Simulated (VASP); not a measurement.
# Ti2Ru (Fd-3m) in VASP: a series of runs

Runs on Ti2Ru. Level: PBE. Tasks: single point, relaxation of cell and atoms.

All numbers are computed with VASP 6.6.1; they aren't measurements. Logs are shortened: lines on timing, memory, paths and dates and some standing lists are left out, and cuts for length are marked.

**1. The cell of the first run**

Symmetry: Fd-3m, No. 227, cubic system. The conventional cell has a = 7.167 Å, b = 7.167 Å, c = 7.167 Å, α = 90.00°, β = 90.00°, γ = 90.00°. Within 3.3 Å of Ti (site symmetry -3m) lie 6 Ti at 2.53 Å and 6 Ru at 2.97 Å. Ru (site symmetry -43m) has 12 Ti at 2.97 Å and 4 Ru at 3.10 Å within 3.9 Å.

The cell was generated, and may not be a known phase.

**2. Single point, PBE**

The input, INCAR:

```
SYSTEM = Ti2Ru
PREC     = Accurate       ! precision mode
ENCUT    = 500            ! plane-wave cutoff, eV
EDIFF    = 1E-6           ! SCF threshold, eV
ISMEAR   = 0              ! smearing method
SIGMA    = 0.1            ! smearing width, eV
LREAL    = .False.        ! projectors in reciprocal space
LASPH    = .True.         ! aspherical terms in the spheres
NELM     = 120            ! most SCF steps
ALGO     = Normal         ! electronic algorithm
ISIF     = 2              ! what is computed and relaxed
LWAVE    = .False.        ! write WAVECAR
LCHARG   = .False.        ! write CHGCAR
GGA      = PE             ! functional
NBANDS   = 47             ! bands
GGA_COMPAT= .False.
```

The input, KPOINTS:

```
regular mesh
0
Gamma
  4 4 4
  0 0 0
```

The input, POSCAR:

```
Ti2Ru
1.0
    0.0000000000      3.5832869043      3.5832869043
    3.5832869043      0.0000000000      3.5832869043
    3.5832869043      3.5832869043      0.0000000000
Ti Ru
4 2
Direct
    0.1250000000      0.6250000000      0.1250000000
    0.1250000000      0.1250000000      0.1250000000
    0.6250000000      0.1250000000      0.1250000000
    0.1250000000      0.1250000000      0.6250000000
    0.7500000000      0.7500000000      0.7500000000
    0.5000000000      0.5000000000      0.5000000000
```

Potentials or basis: VASP PAW PBE potentials, release 64 (Ti_sv, Ru_pv).

On the command line:

```
> cat potpaw_PBE.64/Ti_sv/POTCAR potpaw_PBE.64/Ru_pv/POTCAR > POTCAR
> mpirun -np 1 vasp_std > vasp.out
```

OUTCAR:

```text
SYSTEM = Ti2Ru
   PREC = Accurate
   ENCUT = 500
   EDIFF = 1E-6
   ISMEAR = 0
   LREAL = .False.
   LASPH = .True.
   NELM = 120
   ISIF = 2
   GGA = PE

 ion  position               nearest neighbor table
   1  0.125  0.625  0.125-   2 2.53   4 2.53   2 2.53   3 2.53   4 2.53   3 2.53   5 2.97   6 2.97
                             5 2.97   6 2.97   5 2.97   6 2.97
   2  0.125  0.125  0.125-   1 2.53   3 2.53   4 2.53   4 2.53   1 2.53   3 2.53   5 2.97   6 2.97
                             5 2.97   6 2.97   5 2.97   6 2.97
   3  0.625  0.125  0.125-   2 2.53   4 2.53   1 2.53   1 2.53   2 2.53   4 2.53   5 2.97   6 2.97
                             5 2.97   6 2.97   6 2.97   5 2.97
   4  0.125  0.125  0.625-   2 2.53   1 2.53   2 2.53   3 2.53   1 2.53   3 2.53   5 2.97   6 2.97
                             5 2.97   6 2.97   6 2.97   5 2.97
   5  0.750  0.750  0.750-   1 2.97   3 2.97   1 2.97   3 2.97   2 2.97   4 2.97   2 2.97   4 2.97
                             4 2.97   1 2.97   2 2.97   3 2.97   6 3.10   6 3.10   6 3.10   6 3.10
   6  0.500  0.500  0.500-   2 2.97   4 2.97   2 2.97   4 2.97   1 2.97   3 2.97   1 2.97   3 2.97
                             1 2.97   3 2.97   2 2.97   4 2.97   5 3.10   5 3.10   5 3.10   5 3.10

  LATTYP: Found a face centered cubic cell.
 ALAT       =     7.1665738086

  Lattice vectors:

 A1 = (   0.0000000000,   3.5832869043,   3.5832869043)
 A2 = (   3.5832869043,   0.0000000000,   3.5832869043)
 A3 = (   3.5832869043,   3.5832869043,   0.0000000000)

Analysis of symmetry for initial positions (statically):
=====================================================================
 Subroutine PRICEL returns:
 Original cell was already a primitive cell.

 Routine SETGRP: Setting up the symmetry group for a
 face centered cubic supercell.

 Subroutine GETGRP returns: Found 48 space group operations
 (whereof 24 operations were pure point group operations)
 out of a pool of 48 trial point group operations.

The static configuration has the point symmetry T_d .
 The point group associated with its full space group is O_h .

Analysis of symmetry for dynamics (positions and initial velocities):
=====================================================================
 Subroutine PRICEL returns:
 Original cell was already a primitive cell.

 Routine SETGRP: Setting up the symmetry group for a
 face centered cubic supercell.

 Subroutine GETGRP returns: Found 48 space group operations
 (whereof 24 operations were pure point group operations)
 out of a pool of 48 trial point group operations.

The dynamic configuration has the point symmetry T_d .
 The point group associated with its full space group is O_h .

 Subroutine INISYM returns: Found 48 space group operations
 (whereof 24 operations are pure point group operations),
 and found     1 'primitive' translations

----------------------------------------------------------------------------------------

                                     Primitive cell

  volume of cell :      92.0184

  direct lattice vectors                    reciprocal lattice vectors
     0.000000000  3.583286904  3.583286904    -0.139536692  0.139536692  0.139536692
     3.583286904  0.000000000  3.583286904     0.139536692 -0.139536692  0.139536692
     3.583286904  3.583286904  0.000000000     0.139536692  0.139536692 -0.139536692

  length of vectors
     5.067532938  5.067532938  5.067532938     0.241684640  0.241684640  0.241684640

  position of ions in fractional coordinates (direct lattice)
     0.125000000  0.625000000  0.125000000
     0.125000000  0.125000000  0.125000000
     0.625000000  0.125000000  0.125000000
     0.125000000  0.125000000  0.625000000
     0.750000000  0.750000000  0.750000000
     0.500000000  0.500000000  0.500000000

  ion indices of the primitive-cell ions
   primitive index   ion index
                 1           1
                 2           2
                 3           3
                 4           4
                 5           5
                 6           6

----------------------------------------------------------------------------------------

 KPOINTS: regular mesh

Automatic generation of k-mesh.
 Grid dimensions read from file:
 generate k-points for:    4    4    4

 Generating k-lattice:

  Cartesian coordinates                     Fractional coordinates (reciprocal lattice)
    -0.034884173  0.034884173  0.034884173     0.250000000  0.000000000  0.000000000
     0.034884173 -0.034884173  0.034884173     0.000000000  0.250000000  0.000000000
     0.034884173  0.034884173 -0.034884173     0.000000000  0.000000000  0.250000000

  Length of vectors
     0.060421160  0.060421160  0.060421160

  Shift w.r.t. Gamma in fractional coordinates (k-lattice)
     0.000000000  0.000000000  0.000000000

 Subroutine IBZKPT returns following result:
 ===========================================

 Found      8 irreducible k-points:

 Following reciprocal coordinates:
            Coordinates               Weight
  0.000000  0.000000  0.000000      1.000000
  0.250000  0.000000  0.000000      8.000000
  0.500000  0.000000  0.000000      4.000000
  0.250000  0.250000  0.000000      6.000000
  0.500000  0.250000  0.000000     24.000000
 -0.250000  0.250000  0.000000     12.000000
  0.500000  0.500000  0.000000      3.000000
 -0.250000  0.500000  0.250000      6.000000
   k-points           NKPTS =      8   k-points in BZ     NKDIM =      8   number of bands    NBANDS=     47
   number of dos      NEDOS =    301   number of ions     NIONS =      6
   total plane-waves  NPLWV =  64000
   dimension x,y,z NGX =    40 NGY =   40 NGZ =   40
   dimension x,y,z NGXF=    80 NGYF=   80 NGZF=   80
   ions per type =               4   2
   NGX,Y,Z   is equivalent  to a cutoff of  13.12, 13.12, 13.12 a.u.
   NGXF,Y,Z  is equivalent  to a cutoff of  26.24, 26.24, 26.24 a.u.
 SYSTEM =  Ti2Ru
   PREC   = accura    normal or accurate (medium, high low for compatibility)
   ISTART =      0    job   : 0-new  1-cont  2-samecut
   ICHARG =      2    charge: 1-file 2-atom 10-const
   ISPIN  =      1    spin polarized calculation?
   LNONCOLLINEAR =      F non collinear calculations
   LSORBIT =      F    spin-orbit coupling
   LASPH  =      T    aspherical Exc in radial PAW
   ENCUT  =  500.0 eV  36.75 Ry    6.06 a.u.   9.24  9.24  9.24*2*pi/ulx,y,z
   NELM   =    120;   NELMIN=  2; NELMDL= -5     # of ELM steps
   EDIFF  = 0.1E-05   stopping-criterion for ELM
   LREAL  =      F    real-space projection
   EDIFFG = 0.1E-04   stopping-criterion for IOM
   NSW    =      0    number of steps for IOM
   IBRION =     -1    ionic relax: 0-MD 1-quasi-New 2-CG
   NFREE  =      0    steps in history (QN), initial steepest desc. (CG)
   ISIF   =      2    stress and relaxation
   ISYM   =      2    0-nonsym 1-usesym 2-fastsym
   POTIM  = 0.5000    time-step for ionic-motion
   TEBEG  =    0.0;   TEEND  =   0.0 temperature during run
   PSTRESS=    0.0 pullay stress
   NELECT =      76.0000    total number of electrons
   NUPDOWN=      -1.0000    fix difference up-down
   EMIN   =  10.00;   EMAX   =-10.00  energy-range for DOS
   EFERMI =   0.00;   METHOD = LEGACY
   ISMEAR =     0;   SIGMA  =   0.10  broadening in eV -4-tet -1-fermi 0-gaus
   EFERMI_NEDOS =   21; number of points for ismear=-14 and -15
   IALGO  =     38    algorithm
   IMIX   =      4    mixing-type and parameters
     AMIX     =   0.40;   BMIX     =  1.00
     AMIX_MAG =   1.60;   BMIX_MAG =  1.00
  volume/ion in A,a.u.               =      15.34       103.50
  Fermi-wavevector in a.u.,A,eV,Ry     =   1.535988  2.902596 32.099663  2.359259
  Thomas-Fermi vector in A             =   2.642700
   LORBIT       =      0    0 simple, 1 ext, 2 COOP (PROOUT), +10 PAW based schemes
   GGA     = PE    functional components
   LHFCALC =     F    Hartree Fock is set to
   AEXX    =    0.0000 exact exchange contribution
   IVDW    =     0    specifies the selected vdW correction
   LEPSILON=     F    determine dielectric tensor
   LRPA    =     F    only Hartree local field effects (RPA)
 non-spin polarized calculation
 Gauss-broadening in eV      SIGMA  =   0.10
  energy-cutoff  :      500.00
  volume of cell :       92.02
 maximum number of plane-waves:      2346
 NGX is ok and might be reduce to    40

 number of electron      76.0000016 magnetization

 Free energy of the ion-electron system (eV)
  ---------------------------------------------------
  ext. energy  EPLUGINS =         0.00000000
  ---------------------------------------------------
  free energy    TOTEN  =       -48.65434341 eV

  energy without entropy =      -48.58037253  energy(sigma->0) =      -48.61735797

 E-fermi :   9.5989     XC(G=0): -12.5059

 val. band max:        9.5305856835   @ k =   0.5000   0.2500   0.0000
 cond. band min:       9.6053640427   @ k =   0.2500   0.2500   0.0000
 fundamental gap:      0.0747783592
 Fermi energy:         9.5989268733

 k-point     1 :       0.0000    0.0000    0.0000
  band No.  band energies     occupation
      1     -46.9289      2.00000
      2     -46.5549      2.00000
      3     -46.5549      2.00000
      4     -46.5549      2.00000
      5     -32.6760      2.00000
      6     -32.6760      2.00000
[... 39 lines left out ...]
     46      13.0956      0.00000
     47      13.1372      0.00000

 k-point     2 :       0.2500    0.0000    0.0000
  band No.  band energies     occupation
      1     -46.8912      2.00000
      2     -46.5957      2.00000
      3     -46.5551      2.00000
      4     -46.5551      2.00000
      5     -32.6799      2.00000
      6     -32.6799      2.00000
[... 39 lines left out ...]
     46      12.6662      0.00000
     47      12.7235      0.00000

 k-point     3 :       0.5000    0.0000    0.0000
  band No.  band energies     occupation
      1     -46.8381      2.00000
      2     -46.6516      2.00000
      3     -46.5553      2.00000
      4     -46.5553      2.00000
      5     -32.6834      2.00000
      6     -32.6834      2.00000
[... 239 lines left out ...]
     46      11.7015      0.00000
     47      11.8291      0.00000

 k-point     8 :      -0.2500    0.5000    0.2500
  band No.  band energies     occupation
      1     -46.7456      2.00000
      2     -46.7456      2.00000
      3     -46.5557      2.00000
      4     -46.5557      2.00000
      5     -32.6882      2.00000
      6     -32.6882      2.00000
[... 39 lines left out ...]
     46      11.7239      0.00000
     47      11.7805      0.00000

------------------------ aborting loop because EDIFF is reached ----------------------------------------

  FORCE on cell =-STRESS in cart. coord.  units (eV):
  Direction    XX          YY          ZZ          XY          YZ          ZX
  --------------------------------------------------------------------------------------
  -------------------------------------------------------------------------------------
  Total       -0.0071225     -0.0071225     -0.0071225     -0.0000000     -0.0000000     -0.0000000
  in kB       -0.1240130     -0.1240130     -0.1240130     -0.0000000     -0.0000000     -0.0000000
  external PRESSURE =      -0.1240130 kB  Pullay stress =       0.0000000 kB

 VOLUME and BASIS-vectors are now :
 -----------------------------------------------------------------------------
  energy-cutoff  :      500.00
  volume of cell :       92.02
      direct lattice vectors                 reciprocal lattice vectors
     0.000000000  3.583286904  3.583286904    -0.139536692  0.139536692  0.139536692
     3.583286904  0.000000000  3.583286904     0.139536692 -0.139536692  0.139536692
     3.583286904  3.583286904  0.000000000     0.139536692  0.139536692 -0.139536692

 POSITION                                       TOTAL-FORCE (eV/Angst)
 -----------------------------------------------------------------------------------
      2.68747      0.89582      2.68747         0.000000      0.000000     -0.000000
      0.89582      0.89582      0.89582         0.000000      0.000000     -0.000000
      0.89582      2.68747      2.68747         0.000000      0.000000     -0.000000
      2.68747      2.68747      0.89582         0.000000      0.000000     -0.000000
      5.37493      5.37493      5.37493         0.000000      0.000000      0.000000
      3.58329      3.58329      3.58329        -0.000000     -0.000000     -0.000000
 -----------------------------------------------------------------------------------
    total drift:                                0.000000     -0.000000      0.000000

  FREE ENERGIE OF THE ION-ELECTRON SYSTEM (eV)
  ---------------------------------------------------
  free  energy   TOTEN  =       -48.6543434141 eV

  energy  without entropy=      -48.5803725310  energy(sigma->0) =      -48.61735797
```

Wall time 74 s (1 thread of Intel Xeon 8481C, shared host); peak memory 0.24 GiB.

Results:

```yaml
Free_energy: -48.6543 eV
Pressure: 0.0 GPa
Band_gap_on_the_k_mesh: zero (bands 38 and 39 overlap by 0.27 eV)
```

Levels at points of the mesh, in eV from the Fermi level:
```tsv
k point	band 34	band 35	band 36	band 37	band 38	band 39	band 40	band 41	band 42	band 43
(0.00, 0.00, 0.00)	-1.32	-1.32	-1.07	-1.07	0.28	0.28	0.28	0.31	0.31	3.14
(0.50, 0.00, 0.00)	-0.82	-0.64	-0.43	-0.43	-0.21	0.06	0.06	0.48	1.52	1.52
(0.50, 0.50, 0.00)	-1.56	-0.60	-0.60	-0.08	-0.08	0.14	0.14	0.92	0.92	1.64
```

Caveat: the k points lie up to 0.38 Å⁻¹ apart.

**3. Single point, PBE**

This run uses another cell than the first one, of 17.94 Å³/atom.

The input, INCAR:

```
PREC     = Accurate       # precision mode
ENCUT    = 500            # plane-wave cutoff, eV
EDIFF    = 1E-6           # SCF threshold, eV
ISMEAR   = 0              # smearing method
SIGMA    = 0.1            # smearing width, eV
LREAL    = F              # projectors in reciprocal space
LASPH    = T              # aspherical terms in the spheres
NELM     = 120            # most SCF steps
ALGO     = Normal         # electronic algorithm
ISIF     = 2              # what is computed and relaxed
LWAVE    = F              # write WAVECAR
LCHARG   = T              # write CHGCAR
GGA      = PE             # functional
LELF     = T              # ELF
LVHAR    = T            
NBANDS   = 47             # bands
GGA_COMPAT= F
```

The input, KPOINTS:

```
Automatic mesh
0
Gamma
  4 4 4
```

Edit POSCAR of step 2 so:

```diff
@@ -2,5 +2,5 @@
 1.0
-    0.0000000000      3.5832869043      3.5832869043
-    3.5832869043      0.0000000000      3.5832869043
-    3.5832869043      3.5832869043      0.0000000000
+    0.0000000000      3.7753003300      3.7753003300
+    3.7753003300      0.0000000000      3.7753003300
+    3.7753003300      3.7753003300      0.0000000000
 Ti Ru
```

Potentials or basis: VASP PAW PBE potentials, release 64 (Ti_sv, Ru_pv).

On the command line:

```
> cat potpaw_PBE.64/Ti_sv/POTCAR potpaw_PBE.64/Ru_pv/POTCAR > POTCAR
> mpirun -np 1 vasp_std > vasp.out
```

Run time: 70 s. Hardware: 1 thread of Intel Xeon 8481C, shared host; peak memory 0.24 GiB.

The run converged. Its results:

| Item | Value |
| --- | --- |
| Free energy | -47.7542 eV |
| Pressure | -16.3 GPa |
| Band gap on the k mesh | zero (bands 38 and 39 overlap by 0.22 eV) |

Levels at points of the mesh, in eV from the Fermi level:
| k point | band 35 | band 36 | band 37 | band 38 | band 39 | band 40 | band 41 | band 42 |
| --- | --- | --- | --- | --- | --- | --- | --- | --- |
| (0.00, 0.00, 0.00) | -1.15 | -0.83 | -0.83 | 0.23 | 0.23 | 0.23 | 0.28 | 0.28 |
| (0.50, 0.00, 0.00) | -0.52 | -0.31 | -0.29 | -0.29 | 0.09 | 0.09 | 0.24 | 1.28 |
| (0.50, 0.50, 0.00) | -0.68 | -0.68 | -0.05 | -0.05 | 0.09 | 0.09 | 0.77 | 0.77 |

Caveat: the k points lie up to 0.36 Å⁻¹ apart.

(Continued in part 2 of 2.)

The gap in the log of VASP goes by the Fermi energy; the results here count the filled bands.